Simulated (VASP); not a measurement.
A run of VASP 6.6.1 is set up as follows.

The input POSCAR:

```
P
1.0
    1.6800084670     -6.9967027221      0.0000000000
    1.6800084670      6.9967027221      0.0000000000
    0.0000000000      0.0000000000      4.7692449431
P
4
Direct
    0.9273757024      0.0726242976      0.5988622987
    0.0726242976      0.9273757024      0.4011377013
    0.5726242976      0.4273757024      0.0988622987
    0.4273757024      0.5726242976      0.9011377013
```

The input INCAR.step1:

```
SYSTEM = P
ALGO = Normal ; EDIFF = 1E-5
ENCUT = 520 ; GGA = PE
ISIF = 2 ; ISMEAR = -1
LASPH = .True. ; LCHARG = .False.
LREAL = .False. ; LWAVE = .True.
NBANDS = 18 ; NELM = 60
PREC = Accurate ; SIGMA = 0.05
```

File INCAR.step2:

```
SYSTEM = P
AEXX = 1.0 ; AGGAC = 0.0
ALDAC = 0.0 ; ALGO = Normal
EDIFF = 1E-6 ; ENCUT = 520
GGA = PE ; ISIF = 2
ISMEAR = -1 ; ISTART = 1
LASPH = .True. ; LCHARG = .False.
LHFCALC = .True. ; LREAL = .False.
LWAVE = .False. ; NBANDS = 18
NELM = 60 ; PREC = Accurate
PRECFOCK = Normal ; SIGMA = 0.05
```

KPOINTS

```
k-points
0
Gamma
  4 4 3
  0 0 0
```

Potentials or basis: VASP PAW PBE potentials, release 64 (P).

Launch:

```console
$ cat potpaw_PBE.64/P/POTCAR > POTCAR
$ cp INCAR.step1 INCAR
$ mpirun -np 1 vasp_std > vasp.out
$ cp INCAR.step2 INCAR
$ mpirun -np 1 vasp_std > vasp.out
```

(1) Predict the band gap on the k mesh.

(2) What does it give for the largest force?

(3) Predict the pressure.

## Answers

(1) 7.20 eV.

(2) 0.174 eV/Å.

(3) -1.1 GPa.

Caveat: the k points lie up to 0.48 Å⁻¹ apart; the PAW data sets were made with another functional, which shifts forces and pressure a little.

Time and hardware: the HF single point behind this (4 atoms in its input) took 59 min on one MPI rank of Intel Xeon Platinum 8259CL (Skylake/Cascade Lake). The host was shared with other jobs, which can slow a run.
